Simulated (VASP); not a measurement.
# As in VASP: notebook

Runs on As. Level: PBE. Tasks: single point.

All numbers are computed with VASP 6.6.1; they aren't measurements. Logs are shortened: lines on timing, memory, paths and dates and some standing lists are left out, and cuts for length are marked.

### 1 The cell of the first run

The cell holds a slab with vacuum, 4 atoms: a = 4.687 Å, b = 3.634 Å, c = 28.270 Å, α = 90.00°, β = 90.00°, γ = 90.00°.

### 2 Single point, PBE (uniaxial x strain -2.5%)

The input, INCAR:

```
PREC = Accurate
ENCUT = 400
EDIFF = 1E-6
ISMEAR = -1
SIGMA = 0.02
LREAL = False
LASPH = True
NELM = 120
ALGO = Normal
ISIF = 2
LWAVE = False
LCHARG = True
LDIPOL = True
IDIPOL = 3
DIPOL = 0.5 0.5 0.336
GGA = PE
LELF = True
LVHAR = True
LVACPOTAV = True
NBANDS = 38
GGA_COMPAT = False
NELMDL = -8
```

The input, KPOINTS:

```
regular mesh
0
Gamma
  6 8 1
```

The input, POSCAR:

```
As
1.0
    4.6871606320      0.0000000000      0.0000000000
    0.0000000000      3.6338990649      0.0000000000
    0.0000000000      0.0000000000     28.2703730404
As
4
Direct
    0.0720158591      0.0000000000      0.3779673855
    0.4279841409      0.5000000000      0.3779673855
    0.5720158591      0.5000000000      0.2941143013
    0.9279841409      0.0000000000      0.2941143013
```

Potentials or basis: VASP PAW PBE potentials, release 64 (As_d).

Launch:

```bash
cat potpaw_PBE.64/As_d/POTCAR > POTCAR
mpirun -np 1 vasp_std > vasp.out
```

OUTCAR:

```text
PREC = Accurate
   ENCUT = 400
   EDIFF = 1E-6
   ISMEAR = -1
   LREAL = False
   LASPH = True
   NELM = 120
   ISIF = 2
   GGA = PE
   NELMDL = -8

 ion  position               nearest neighbor table
   1  0.072  0.000  0.378-   4 2.46   2 2.47   2 2.47
   2  0.428  0.500  0.378-   3 2.46   1 2.47   1 2.47
   3  0.572  0.500  0.294-   2 2.46   4 2.47   4 2.47
   4  0.928  0.000  0.294-   1 2.46   3 2.47   3 2.47

  LATTYP: Found a simple orthorhombic cell.
 ALAT       =     3.6338990649
 B/A-ratio  =     1.2898433744
 C/A-ratio  =     7.7796252828

  Lattice vectors:

 A1 = (   0.0000000000,  -3.6338990649,   0.0000000000)
 A2 = (   4.6871606320,   0.0000000000,   0.0000000000)
 A3 = (   0.0000000000,   0.0000000000,  28.2703730404)

Analysis of symmetry for initial positions (statically):
=====================================================================
 Subroutine PRICEL returns:
 Original cell was already a primitive cell.

 Routine SETGRP: Setting up the symmetry group for a
 simple orthorhombic supercell.

 Subroutine GETGRP returns: Found  8 space group operations
 (whereof  2 operations were pure point group operations)
 out of a pool of  8 trial point group operations.

The static configuration has the point symmetry C_1h.
 The point group associated with its full space group is D_2h.

Analysis of symmetry for dynamics (positions and initial velocities):
=====================================================================
 Subroutine PRICEL returns:
 Original cell was already a primitive cell.

 Routine SETGRP: Setting up the symmetry group for a
 simple orthorhombic supercell.

 Subroutine GETGRP returns: Found  8 space group operations
 (whereof  2 operations were pure point group operations)
 out of a pool of  8 trial point group operations.

The dynamic configuration has the point symmetry C_1h.
 The point group associated with its full space group is D_2h.

 Subroutine INISYM returns: Found  8 space group operations
 (whereof  2 operations are pure point group operations),
 and found     1 'primitive' translations

----------------------------------------------------------------------------------------

                                     Primitive cell

  volume of cell :     481.5199

  direct lattice vectors                    reciprocal lattice vectors
     4.687160632  0.000000000  0.000000000     0.213348779  0.000000000  0.000000000
     0.000000000  3.633899065  0.000000000     0.000000000  0.275186510  0.000000000
     0.000000000  0.000000000 28.270373040     0.000000000  0.000000000  0.035372720

  length of vectors
     4.687160632  3.633899065 28.270373040     0.213348779  0.275186510  0.035372720

  position of ions in fractional coordinates (direct lattice)
     0.072015859  0.000000000  0.377967385
     0.427984141  0.500000000  0.377967385
     0.572015859  0.500000000  0.294114301
     0.927984141  0.000000000  0.294114301

  ion indices of the primitive-cell ions
   primitive index   ion index
                 1           1
                 2           2
                 3           3
                 4           4

----------------------------------------------------------------------------------------

 KPOINTS: regular mesh

Automatic generation of k-mesh.
 Grid dimensions read from file:
 generate k-points for:    6    8    1

 Generating k-lattice:

  Cartesian coordinates                     Fractional coordinates (reciprocal lattice)
     0.035558130  0.000000000  0.000000000     0.166666667  0.000000000  0.000000000
     0.000000000  0.034398314  0.000000000     0.000000000  0.125000000  0.000000000
     0.000000000  0.000000000  0.035372720     0.000000000  0.000000000  1.000000000

  Length of vectors
     0.035558130  0.034398314  0.035372720

  Shift w.r.t. Gamma in fractional coordinates (k-lattice)
     0.000000000  0.000000000  0.000000000

 Subroutine IBZKPT returns following result:
 ===========================================

 Found     20 irreducible k-points:

 Following reciprocal coordinates:
            Coordinates               Weight
  0.000000  0.000000  0.000000      1.000000
  0.166667  0.000000  0.000000      2.000000
  0.333333  0.000000  0.000000      2.000000
  0.500000  0.000000  0.000000      1.000000
  0.000000  0.125000  0.000000      2.000000
  0.166667  0.125000  0.000000      4.000000
[... 12 lines left out ...]
  0.333333  0.500000  0.000000      2.000000
  0.500000  0.500000  0.000000      1.000000
   k-points           NKPTS =     20   k-points in BZ     NKDIM =     20   number of bands    NBANDS=     38
   number of dos      NEDOS =    301   number of ions     NIONS =      4
   total plane-waves  NPLWV = 147456
   dimension x,y,z NGX =    32 NGY =   24 NGZ =  192
   dimension x,y,z NGXF=    64 NGYF=   48 NGZF=  384
   ions per type =               4
   NGX,Y,Z   is equivalent  to a cutoff of  11.35, 10.98, 11.29 a.u.
   NGXF,Y,Z  is equivalent  to a cutoff of  22.70, 21.96, 22.58 a.u.
 SYSTEM =  unknown system
   PREC   = accura    normal or accurate (medium, high low for compatibility)
   ISTART =      0    job   : 0-new  1-cont  2-samecut
   ICHARG =      2    charge: 1-file 2-atom 10-const
   ISPIN  =      1    spin polarized calculation?
   LNONCOLLINEAR =      F non collinear calculations
   LSORBIT =      F    spin-orbit coupling
   LASPH  =      T    aspherical Exc in radial PAW
   ENCUT  =  400.0 eV  29.40 Ry    5.42 a.u.   7.64  5.93 46.10*2*pi/ulx,y,z
   NELM   =    120;   NELMIN=  2; NELMDL= -8     # of ELM steps
   EDIFF  = 0.1E-05   stopping-criterion for ELM
   LREAL  =      F    real-space projection
[... 7 lines left out ...]
   TEBEG  =    0.0;   TEEND  =   0.0 temperature during run
   PSTRESS=    0.0 pullay stress
   NELECT =      60.0000    total number of electrons
   NUPDOWN=      -1.0000    fix difference up-down
   EMIN   =  10.00;   EMAX   =-10.00  energy-range for DOS
   EFERMI =   0.00;   METHOD = LEGACY
   ISMEAR =    -1;   SIGMA  =   0.02  broadening in eV -4-tet -1-fermi 0-gaus
   EFERMI_NEDOS =   21; number of points for ismear=-14 and -15
   IALGO  =     38    algorithm
   IMIX   =      4    mixing-type and parameters
     AMIX     =   0.40;   BMIX     =  1.00
     AMIX_MAG =   1.60;   BMIX_MAG =  1.00
  volume/ion in A,a.u.               =     120.38       812.36
  Fermi-wavevector in a.u.,A,eV,Ry     =   0.817687  1.545205  9.097022  0.668612
  Thomas-Fermi vector in A             =   1.928180
   LORBIT       =      0    0 simple, 1 ext, 2 COOP (PROOUT), +10 PAW based schemes
   GGA     = PE    functional components
   LHFCALC =     F    Hartree Fock is set to
   AEXX    =    0.0000 exact exchange contribution
   IVDW    =     0    specifies the selected vdW correction
   LEPSILON=     F    determine dielectric tensor
   LRPA    =     F    only Hartree local field effects (RPA)
 non-spin polarized calculation
  energy-cutoff  :      400.00
  volume of cell :      481.52
 maximum number of plane-waves:      8792
 NGX is ok and might be reduce to    32

 dipolmoment           0.000000      0.000000     -0.000001 electrons x Angstroem

 number of electron      60.0000057 magnetization

 dipolmoment           0.000000      0.000000      0.000000 electrons x Angstroem

 Free energy of the ion-electron system (eV)
  ---------------------------------------------------
  ext. energy  EPLUGINS =         0.00000000
  ---------------------------------------------------
  free energy    TOTEN  =       -18.53545008 eV

  energy without entropy =      -18.53545008  energy(sigma->0) =      -18.53545008

 E-fermi :  -2.8206     XC(G=0):  -2.3736

 val. band max:       -3.2174430785   @ k =   0.3333   0.0000   0.0000
 cond. band min:      -2.4381829587   @ k =   0.0000   0.0000   0.0000
 fundamental gap:      0.7792601198
 Fermi energy:        -2.8206402009

 k-point     1 :       0.0000    0.0000    0.0000
  band No.  band energies     occupation
      1     -38.9021      2.00000
      2     -38.8961      2.00000
      3     -38.8733      2.00000
      4     -38.8538      2.00000
      5     -38.8442      2.00000
      6     -38.8033      2.00000
[... 30 lines left out ...]
     37       1.4995      0.00000
     38       1.8858      0.00000

 k-point     2 :       0.1667    0.0000    0.0000
  band No.  band energies     occupation
      1     -38.9010      2.00000
      2     -38.8958      2.00000
      3     -38.8715      2.00000
      4     -38.8545      2.00000
      5     -38.8434      2.00000
      6     -38.8115      2.00000
[... 30 lines left out ...]
     37       1.6882      0.00000
     38       1.7195      0.00000

 k-point     3 :       0.3333    0.0000    0.0000
  band No.  band energies     occupation
      1     -38.8986      2.00000
      2     -38.8955      2.00000
      3     -38.8666      2.00000
      4     -38.8568      2.00000
      5     -38.8408      2.00000
      6     -38.8242      2.00000
[... 30 lines left out ...]
     37       1.6919      0.00000
     38       2.0510      0.00000

 k-point     4 :       0.5000    0.0000    0.0000
  band No.  band energies     occupation
      1     -38.8964      2.00000
      2     -38.8964      2.00000
      3     -38.8609      2.00000
      4     -38.8609      2.00000
      5     -38.8347      2.00000
      6     -38.8347      2.00000
[... 30 lines left out ...]
     37       2.5823      0.00000
     38       2.5823      0.00000
[... 539 lines left out ...]
      4     -38.8427      2.00000
      5     -38.8254      2.00000
      6     -38.8254      2.00000
[... 30 lines left out ...]
     37       3.0500      0.00000
     38       3.0500      0.00000

 k-point    19 :       0.3333    0.5000    0.0000
  band No.  band energies     occupation
      1     -38.8750      2.00000
      2     -38.8750      2.00000
      3     -38.8484      2.00000
      4     -38.8484      2.00000
      5     -38.8199      2.00000
      6     -38.8199      2.00000
[... 30 lines left out ...]
     37       2.7477      0.00000
     38       2.7477      0.00000

 k-point    20 :       0.5000    0.5000    0.0000
  band No.  band energies     occupation
      1     -38.8749      2.00000
      2     -38.8749      2.00000
      3     -38.8506      2.00000
      4     -38.8506      2.00000
      5     -38.8180      2.00000
      6     -38.8180      2.00000
[... 30 lines left out ...]
     37       2.8768      0.00000
     38       2.8768      0.00000

------------------------ aborting loop because EDIFF is reached ----------------------------------------

  FORCE on cell =-STRESS in cart. coord.  units (eV):
  Direction    XX          YY          ZZ          XY          YZ          ZX
  --------------------------------------------------------------------------------------
  -------------------------------------------------------------------------------------
  Total        1.5820208      1.6444430      0.9429514      0.0000000      0.0000000      0.0000000
  in kB        5.2639110      5.4716104      3.1375139      0.0000000      0.0000000      0.0000000
  external PRESSURE =       4.6243451 kB  Pullay stress =       0.0000000 kB

 VOLUME and BASIS-vectors are now :
 -----------------------------------------------------------------------------
  energy-cutoff  :      400.00
  volume of cell :      481.52
      direct lattice vectors                 reciprocal lattice vectors
     4.687160632  0.000000000  0.000000000     0.213348779  0.000000000  0.000000000
     0.000000000  3.633899065  0.000000000     0.000000000  0.275186510  0.000000000
     0.000000000  0.000000000 28.270373040     0.000000000  0.000000000  0.035372720

 POSITION                                       TOTAL-FORCE (eV/Angst)
 -----------------------------------------------------------------------------------
      0.33755      0.00000     10.68528        -0.288083      0.000000      0.228782
      2.00603      1.81695     10.68528         0.288083      0.000000      0.228782
      2.68113      1.81695      8.31472        -0.288083      0.000000     -0.228782
      4.34961      0.00000      8.31472         0.288083     -0.000000     -0.228782
 -----------------------------------------------------------------------------------
    total drift:                                0.000000      0.000000     -0.000265

  FREE ENERGIE OF THE ION-ELECTRON SYSTEM (eV)
  ---------------------------------------------------
  free  energy   TOTEN  =       -18.5354500813 eV

  energy  without entropy=      -18.5354500811  energy(sigma->0) =      -18.53545008

 vacuum level on the upper side and lower side of the slab         1.398         1.398
```

Run time: 7.3 min. Hardware: 1 thread of AMD EPYC 7R43 (Zen 3), shared host; peak memory 0.41 GiB.

What came out:

```yaml
Free_energy: -18.5355 eV
Largest_force: 0.368 eV/Å
Band_gap_on_the_k_mesh: 0.78 eV (least direct gap 0.79 eV)
```

Forces on the atoms (eV/Å):
```
As  -0.288  0.000  0.229
As   0.288  0.000  0.229
As  -0.288  0.000 -0.229
As   0.288  0.000 -0.229
```

Levels at points of the mesh, in eV from the valence-band top:
```csv
k point,band 26,band 27,band 28,band 29,band 30,band 31,band 32,band 33,band 34,band 35
"(0.00, 0.00, 0.00)",-3.83,-2.78,-1.61,-1.18,-0.01,0.78,2.06,2.61,3.36,4.18
"(0.50, 0.00, 0.00)",-2.76,-1.82,-1.82,-0.69,-0.69,1.60,1.60,3.04,3.04,3.14
"(0.00, 0.50, 0.00)",-3.69,-2.33,-2.33,-1.82,-1.82,1.24,1.24,1.88,1.88,3.23
"(0.50, 0.50, 0.00)",-4.68,-4.03,-4.03,-1.36,-1.36,2.60,2.60,4.43,4.43,5.94
```

Caveat: the cell differs from its parent crystal (uniaxial x strain -2.5%).

### 3 Single point, PBE (strain -1.0%)

The input, INCAR:

```
PREC = Accurate
ENCUT = 400
EDIFF = 1E-6
ISMEAR = -1
SIGMA = 0.02
LREAL = F
LASPH = T
NELM = 120
ALGO = Normal
ISIF = 2
LWAVE = F
LCHARG = F
LDIPOL = T
IDIPOL = 3
DIPOL = 0.5 0.5 0.336
GGA = PE
NBANDS = 38
GGA_COMPAT = F
NELMDL = -8
```

The input, KPOINTS:

```
Automatic mesh
0
Gamma
  6 8 1
```

The input, POSCAR:

```
As
1.0
    4.7592707955      0.0000000000      0.0000000000
    0.0000000000      3.5975600743      0.0000000000
    0.0000000000      0.0000000000     28.2703730404
As
4
Direct
    0.0739131943      0.0000000000      0.3778726487
    0.4260868057      0.5000000000      0.3778726487
    0.5739131943      0.5000000000      0.2942090381
    0.9260868057      0.0000000000      0.2942090381
```

Potentials or basis: VASP PAW PBE potentials, release 64 (As_d).

Launch:

```bash
cat potpaw_PBE.64/As_d/POTCAR > POTCAR
mpirun -np 1 vasp_std > vasp.out
```

Wall time 7.1 min (1 thread of Intel Xeon Platinum 8259CL at 2.50GHz (Skylake/Cascade Lake), shared host); peak memory 0.46 GiB.

It converged, with:

```yaml
Free_energy: -18.5285 eV
Largest_force: 0.365 eV/Å
Band_gap_on_the_k_mesh: 0.81 eV
```

Forces on the atoms (eV/Å):
```
As  -0.286  0.000  0.227
As   0.286  0.000  0.227
As  -0.286  0.000 -0.227
As   0.286  0.000 -0.227
```

Levels at points of the mesh, in eV from the valence-band top:
```
           k point  band 26  band 27  band 28  band 29  band 30  band 31  band 32  band 33  band 34  band 35
(0.00, 0.00, 0.00)    -3.81    -2.60    -1.58    -1.04     0.00     0.81     2.19     2.71     3.40     4.24
(0.50, 0.00, 0.00)    -2.73    -1.69    -1.69    -0.70    -0.70     1.70     1.70     3.07     3.07     3.33
(0.00, 0.50, 0.00)    -3.75    -2.34    -2.34    -1.78    -1.78     1.23     1.23     1.95     1.95     3.32
(0.50, 0.50, 0.00)    -4.58    -4.01    -4.01    -1.27    -1.27     2.61     2.61     4.30     4.30     5.95
```

Caveat: the cell differs from its parent crystal (strain -1.0%).
